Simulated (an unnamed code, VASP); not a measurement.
**Co: VASP beside the unnamed code**

```
Co
1.0
     2.49160    0.00000    0.00000
    -1.24580    2.15778    0.00000
     0.00000    0.00000    8.09332
Co
4
Direct
  0.00000 0.00000 0.00000
  0.33333 0.66667 0.25000
  0.00000 0.00000 0.50000
  0.66667 0.33333 0.75000
```

Alike in both runs: task single point; functional PBE; k mesh 24 × 24 × 8; occupations gaussian, width 0.1 eV; collinear spin.

```csv
,VASP,unnamed code
version,VASP 6.6.1,unnamed code
potentials or method,"VASP PAW PBE potentials, release 64 (Co)","scalar-relativistic, plane waves, PAW"
plane-wave cutoff (eV),520,420
valence electrons in the cell,36,68
```

```csv
,VASP,unnamed code,unnamed code less VASP
gap on the k mesh at the Fermi level (eV),none,none,-
pressure (GPa),-0.5,0.2,+0.71
"traceless stress, the component that is largest in VASP (GPa)",-0.27,-0.22,+0.051
net moment per atom (μB),1.63,1.64,+0.007
size of the moment on the site where the two differ most (μB),1.66,1.72,+0.062
```

Site moments also hang on the region over which each program counts them. A gap of «none» marks a metal or a gap that the smearing closes. VASP's potentials hold 36 valence electrons a cell and the unnamed code's 68, so a difference there can come from the potentials and not from the codes.

Run times:

|  | VASP | unnamed code |
| --- | --- | --- |
| wall time | not given | 62 s |
| run on | 1 core | 1 thread |
| processor | Intel Xeon 6975P-C (Granite Rapids) | Intel Xeon 6975P-C (Granite Rapids) |
| launch command | `mpirun -np 1 vasp_std > vasp.out` | `dft run input.yaml --threads 1 --pin off --max-ram 2560MiB --backend cpu --events-out ev --progress --plain --runs-dir out` |

Each run was timed once on a host shared with other jobs, which can slow it. A run may also have computed things that aren't shown. The unnamed code was a development build. These times show the scale of the cost.
